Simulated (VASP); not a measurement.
# CmAs (Fm-3m) in VASP: equation of state, part 2 of 2

VASP 6.6.1. The steps go on from the part before.

## (3) Equation of state, PBE, collinear spin, 25.17 Å³/atom (25.17 Å³/atom)

File INCAR:

```
PREC     = Accurate       # precision mode
ENCUT    = 520            # plane-wave cutoff, eV
EDIFF    = 1E-7           # SCF threshold, eV
ISMEAR   = -1             # smearing method
SIGMA    = 0.05           # smearing width, eV
LREAL    = False          # projectors in reciprocal space
LASPH    = True           # aspherical terms in the spheres
NELM     = 150            # most SCF steps
ALGO     = Normal         # electronic algorithm
ISIF     = 2              # what is computed and relaxed
LWAVE    = False          # write WAVECAR
LCHARG   = False          # write CHGCAR
ISPIN    = 2              # spin polarisation
MAGMOM   = 7 0            # initial moments
LORBIT   = 11             # projections on sites
LMAXMIX  = 6              # l up to which the mixer works
GGA      = PE             # functional
NBANDS   = 22             # bands
```

File KPOINTS:

```
regular mesh
0
Gamma
  8 8 8
```

File POSCAR:

```
CmAs
1.0
    0.0000000000      2.9306973899      2.9306973899
    2.9306973899      0.0000000000      2.9306973899
    2.9306973899      2.9306973899      0.0000000000
Cm As
1 1
Direct
    0.5000000000      0.5000000000      0.5000000000
    0.0000000000      0.0000000000      0.0000000000
```

Potentials or basis: VASP PAW PBE potentials, release 64 (Cm, As).

On the command line:

```console
$ cat potpaw_PBE.64/Cm/POTCAR potpaw_PBE.64/As/POTCAR > POTCAR
$ mpirun -np 1 vasp_std > vasp.out
```

OUTCAR:

```text
PREC = Accurate
   ENCUT = 520
   EDIFF = 1E-7
   ISMEAR = -1
   LREAL = False
   LASPH = True
   NELM = 150
   ISIF = 2
   ISPIN = 2
   LORBIT = 11
   GGA = PE

 Found     29 irreducible k-points:

 Following reciprocal coordinates:
            Coordinates               Weight
  0.000000  0.000000  0.000000      1.000000
  0.125000  0.000000  0.000000      8.000000
  0.250000  0.000000  0.000000      8.000000
  0.375000  0.000000  0.000000      8.000000
  0.500000  0.000000  0.000000      4.000000
  0.125000  0.125000  0.000000      6.000000
   k-points           NKPTS =     29   k-points in BZ     NKDIM =     29   number of bands    NBANDS=     22
   number of dos      NEDOS =    301   number of ions     NIONS =      2
   total plane-waves  NPLWV =  32768
   dimension x,y,z NGX =    32 NGY =   32 NGZ =   32
   dimension x,y,z NGXF=    64 NGYF=   64 NGZF=   64
   ions per type =               1   1
   NGX,Y,Z   is equivalent  to a cutoff of  12.84, 12.84, 12.84 a.u.
   NGXF,Y,Z  is equivalent  to a cutoff of  25.67, 25.67, 25.67 a.u.
 SYSTEM =  unknown system
   PREC   = accura    normal or accurate (medium, high low for compatibility)
   ISTART =      0    job   : 0-new  1-cont  2-samecut
   ICHARG =      2    charge: 1-file 2-atom 10-const
   ISPIN  =      2    spin polarized calculation?
   LNONCOLLINEAR =      F non collinear calculations
   LSORBIT =      F    spin-orbit coupling
   LASPH  =      T    aspherical Exc in radial PAW
   ENCUT  =  520.0 eV  38.22 Ry    6.18 a.u.   7.71  7.71  7.71*2*pi/ulx,y,z
   NELM   =    150;   NELMIN=  2; NELMDL= -5     # of ELM steps
   EDIFF  = 0.1E-06   stopping-criterion for ELM
   LREAL  =      F    real-space projection
   EDIFFG = 0.1E-05   stopping-criterion for IOM
   NSW    =      0    number of steps for IOM
   IBRION =     -1    ionic relax: 0-MD 1-quasi-New 2-CG
   NFREE  =      0    steps in history (QN), initial steepest desc. (CG)
   ISIF   =      2    stress and relaxation
   ISYM   =      2    0-nonsym 1-usesym 2-fastsym
   POTIM  = 0.5000    time-step for ionic-motion
   TEBEG  =    0.0;   TEEND  =   0.0 temperature during run
   PSTRESS=    0.0 pullay stress
   NELECT =      23.0000    total number of electrons
   NUPDOWN=      -1.0000    fix difference up-down
   EMIN   =  10.00;   EMAX   =-10.00  energy-range for DOS
   EFERMI =   0.00;   METHOD = LEGACY
   ISMEAR =    -1;   SIGMA  =   0.05  broadening in eV -4-tet -1-fermi 0-gaus
   EFERMI_NEDOS =   21; number of points for ismear=-14 and -15
   IALGO  =     38    algorithm
   IMIX   =      4    mixing-type and parameters
     AMIX     =   0.40;   BMIX     =  1.00
[... 26 lines left out ...]

 E-fermi :   7.7316     XC(G=0): -10.6355

 val. band max:        7.6692894649   @ k =   0.1250   0.0000   0.0000
 cond. band min:       7.7642190730   @ k =   0.5000   0.5000   0.0000
 fundamental gap:      0.0949296082
 Fermi energy:         7.7316280613

 spin component 1

 k-point     1 :       0.0000    0.0000    0.0000
  band No.  band energies     occupation
      1     -44.1212      1.00000
      2     -13.8402      1.00000
      3     -13.8402      1.00000
      4     -13.8402      1.00000
      5      -3.5817      1.00000
      6       4.6350      1.00000
[... 139 lines left out ...]
     21      13.1044      0.00000
     22      16.3540      0.00000

 [... further k-points ...]

 spin component 2

 k-point     1 :       0.0000    0.0000    0.0000
  band No.  band energies     occupation
      1     -40.4189      1.00000
      2     -11.1321      1.00000
      3     -11.1321      1.00000
      4     -11.1321      1.00000
      5      -3.5156      1.00000
      6       6.9155      1.00000
[... 139 lines left out ...]
     21      13.7989      0.00000
     22      17.1628      0.00000

 [... further k-points ...]
[... 5 lines left out ...]
  --------------------------------------------------------------------------------------
  -------------------------------------------------------------------------------------
  Total        0.6352041      0.6352041      0.6352041      0.0000000      0.0000000      0.0000000
  in kB       20.2153343     20.2153343     20.2153343      0.0000000      0.0000000      0.0000000
  external PRESSURE =      20.2153343 kB  Pullay stress =       0.0000000 kB

 VOLUME and BASIS-vectors are now :
 -----------------------------------------------------------------------------
  energy-cutoff  :      520.00
  volume of cell :       50.34
      direct lattice vectors                 reciprocal lattice vectors
     0.000000000  2.930697390  2.930697390    -0.170607857  0.170607857  0.170607857
     2.930697390  0.000000000  2.930697390     0.170607857 -0.170607857  0.170607857
     2.930697390  2.930697390  0.000000000     0.170607857  0.170607857 -0.170607857

 POSITION                                       TOTAL-FORCE (eV/Angst)
 -----------------------------------------------------------------------------------
      2.93070      2.93070      2.93070         0.000000      0.000000      0.000000
      0.00000      0.00000      0.00000        -0.000000     -0.000000     -0.000000
 -----------------------------------------------------------------------------------
    total drift:                               -0.000000     -0.000000      0.000000

  FREE ENERGIE OF THE ION-ELECTRON SYSTEM (eV)
  ---------------------------------------------------
  free  energy   TOTEN  =       -25.0569963747 eV

  energy  without entropy=      -25.0539232268  energy(sigma->0) =      -25.05545980

 total charge

# of ion       s       p       d       f       tot
--------------------------------------------------
    1        2.155   6.264   0.762   6.981  16.162
    2        1.210   1.647   0.021   0.000   2.877
--------------------------------------------------
tot          3.365   7.911   0.783   6.981  19.039

 magnetization (x)

# of ion       s       p       d       f       tot
--------------------------------------------------
    1        0.019  -0.102   0.170   6.648   6.735
    2       -0.011  -0.092   0.010   0.000  -0.093
--------------------------------------------------
tot          0.008  -0.194   0.180   6.648   6.641
```

stdout:

```text
POSCAR found type information on POSCAR CmAs
 POSCAR found :  2 types and       2 ions
 scaLAPACK will be used
 LDA part: xc-table for (Slater+PW92), standard interpolation
 POSCAR, INCAR and KPOINTS ok, starting setup
 FFT: planning ... GRIDC
 FFT: planning ... GRID_SOFT
 FFT: planning ... GRID
 WAVECAR not read
 entering main loop
```

Run time: 2.9 min. Hardware: 1 thread of Intel Xeon Platinum 8375C at 2.90GHz (Ice Lake), shared host; peak memory 0.25 GiB.

What came out:

- Free energy: -25.0570 eV
- Pressure: 2.0 GPa
- Band gap on the k mesh: zero (filled and empty bands overlap)
- Net moment: 6.96 μB per cell
- Site moments: Cm +6.74; As -0.09 μB
- Valence electrons inside the program's atomic spheres: Cm 16.16; As 2.88

Caveat: the magnetic or orbital state may not be the lowest; spin-orbit coupling is left out, which moves the levels of the heavy elements.

## (4) Equation of state, PBE, collinear spin, 26.20 Å³/atom (26.20 Å³/atom)

File INCAR:

```
SYSTEM = CmAs
PREC = Accurate
ENCUT = 520
EDIFF = 1E-7
ISMEAR = -1
SIGMA = 0.05
LREAL = .FALSE.
LASPH = .TRUE.
NELM = 120
ALGO = Normal
ISIF = 2
LWAVE = .FALSE.
LCHARG = .FALSE.
ISPIN = 2
MAGMOM = 7 0
LORBIT = 11
LMAXMIX = 6
GGA = PE
NBANDS = 22
```

File KPOINTS:

```
Automatic mesh
0
G
  8 8 8
  0 0 0
```

File POSCAR:

```
CmAs
1.0
    0.0000000000      2.9700403046      2.9700403046
    2.9700403046      0.0000000000      2.9700403046
    2.9700403046      2.9700403046      0.0000000000
Cm As
1 1
Direct
    0.5000000000      0.5000000000      0.5000000000
    0.0000000000      0.0000000000      0.0000000000
```

On the command line:

```console
$ cat potpaw_PBE.64/Cm/POTCAR potpaw_PBE.64/As/POTCAR > POTCAR
$ mpirun -np 1 vasp_std > vasp.out
```

Run time: 2.5 min. Hardware: 1 thread of Intel Xeon Platinum 8375C at 2.90GHz (Ice Lake), shared host; peak memory 0.25 GiB.

Results (log left out):

* Free energy: -25.0657 eV
* Pressure: -0.8 GPa
* Band gap on the k mesh: zero (filled and empty bands overlap)
* Net moment: 6.98 μB per cell
* Site moments: Cm +6.74; As -0.09 μB
* Valence electrons inside the program's atomic spheres: Cm 16.11; As 2.85

Caveat: the magnetic or orbital state may not be the lowest; spin-orbit coupling is left out, which moves the levels of the heavy elements.

## (5) Equation of state, PBE, collinear spin, 26.71 Å³/atom (26.71 Å³/atom)

File INCAR:

```
  ALGO = Normal
  EDIFF = 1E-7
  ENCUT = 520
  GGA = PE
  ISIF = 2
  ISMEAR = -1
  ISPIN = 2
  LASPH = True
  LCHARG = False
  LMAXMIX = 6
  LORBIT = 11
  LREAL = False
  LWAVE = False
  MAGMOM = 7 0
  NBANDS = 22
  NELM = 100
  PREC = Accurate
  SIGMA = 0.05
```

File KPOINTS:

```
k-points
0
Gamma
  8 8 8
```

File POSCAR:

```
CmAs
1.0
    0.0000000000      2.9893268210      2.9893268210
    2.9893268210      0.0000000000      2.9893268210
    2.9893268210      2.9893268210      0.0000000000
Cm As
1 1
Direct
    0.5000000000      0.5000000000      0.5000000000
    0.0000000000      0.0000000000      0.0000000000
```

On the command line:

```console
$ cat potpaw_PBE.64/Cm/POTCAR potpaw_PBE.64/As/POTCAR > POTCAR
$ mpirun -np 1 vasp_std > vasp.out
```

It took 3.2 min on 1 thread of Intel Xeon Platinum 8375C at 2.90GHz (Ice Lake), shared host; peak memory 0.25 GiB.

Results (log left out):

```
Free energy                                           : -25.0574 eV
Pressure                                              : -1.9 GPa
Band gap on the k mesh                                : zero (filled and empty bands overlap)
Net moment                                            : 6.98 μB per cell
Site moments                                          : Cm +6.75; As -0.09 μB
Valence electrons inside the program's atomic spheres : Cm 16.09; As 2.84
```

Caveat: the magnetic or orbital state may not be the lowest; spin-orbit coupling is left out, which moves the levels of the heavy elements.

## (6) Equation of state, PBE, collinear spin, 27.23 Å³/atom (27.23 Å³/atom)

File INCAR:

```
SYSTEM = CmAs
ALGO = Normal
EDIFF = 1E-7
ENCUT = 520
GGA = PE
ISIF = 2
ISMEAR = -1
ISPIN = 2
LASPH = .True.
LCHARG = .False.
LMAXMIX = 6
LORBIT = 11
LREAL = .False.
LWAVE = .False.
MAGMOM = 7 0
NBANDS = 22
NELM = 100
PREC = Accurate
SIGMA = 0.05
```

File KPOINTS:

```
k-points
0
Gamma
  8 8 8
  0 0 0
```

File POSCAR:

```
CmAs
1.0
    0.0000000000      3.0083676326      3.0083676326
    3.0083676326      0.0000000000      3.0083676326
    3.0083676326      3.0083676326      0.0000000000
Cm As
1 1
Direct
    0.5000000000      0.5000000000      0.5000000000
    0.0000000000      0.0000000000      0.0000000000
```

Potentials or basis: VASP PAW PBE potentials, release 64 (Cm, As).

On the command line:

```console
$ cat potpaw_PBE.64/Cm/POTCAR potpaw_PBE.64/As/POTCAR > POTCAR
$ mpirun -np 1 vasp_std > vasp.out
```

Wall time 4.7 min (1 thread of Intel Xeon Platinum 8375C at 2.90GHz (Ice Lake), shared host); peak memory 0.25 GiB.

The run converged. Its results:

```
Free energy                                           : -25.0417 eV
Pressure                                              : -3.1 GPa
Band gap on the k mesh                                : zero (filled and empty bands overlap)
Net moment                                            : 6.99 μB per cell
Site moments                                          : Cm +6.75; As -0.09 μB
Valence electrons inside the program's atomic spheres : Cm 16.07; As 2.83
```

Caveat: the magnetic or orbital state may not be the lowest; the cell stands under tension; spin-orbit coupling is left out, which moves the levels of the heavy elements.

## (7) Equation of state, PBE, collinear spin

This run uses another cell than the first one, of 25.69 Å³/atom.

Potentials or basis: VASP PAW PBE potentials, release 64 (Cm, As).

This step only gathers the single runs of the series.

Results:

```
Equilibrium volume                      : 25.93 Å³/atom
Bulk modulus                            : 68 GPa
Pressure derivative of the bulk modulus : 3.8
```

Energy against volume, from the lowest point:
| volume (Å³/atom) | energy (meV/atom) |
| --- | --- |
| 24.658 | 13.81 |
| 25.172 | 4.43 |
| 25.685 | 0.00 |
| 26.199 | 0.08 |
| 26.713 | 4.22 |
| 27.227 | 12.09 |

Caveat: the magnetic or orbital state may not be the lowest; spin-orbit coupling is left out, which moves the levels of the heavy elements.

The gap in the log of VASP goes by the Fermi energy; the results here count the filled bands.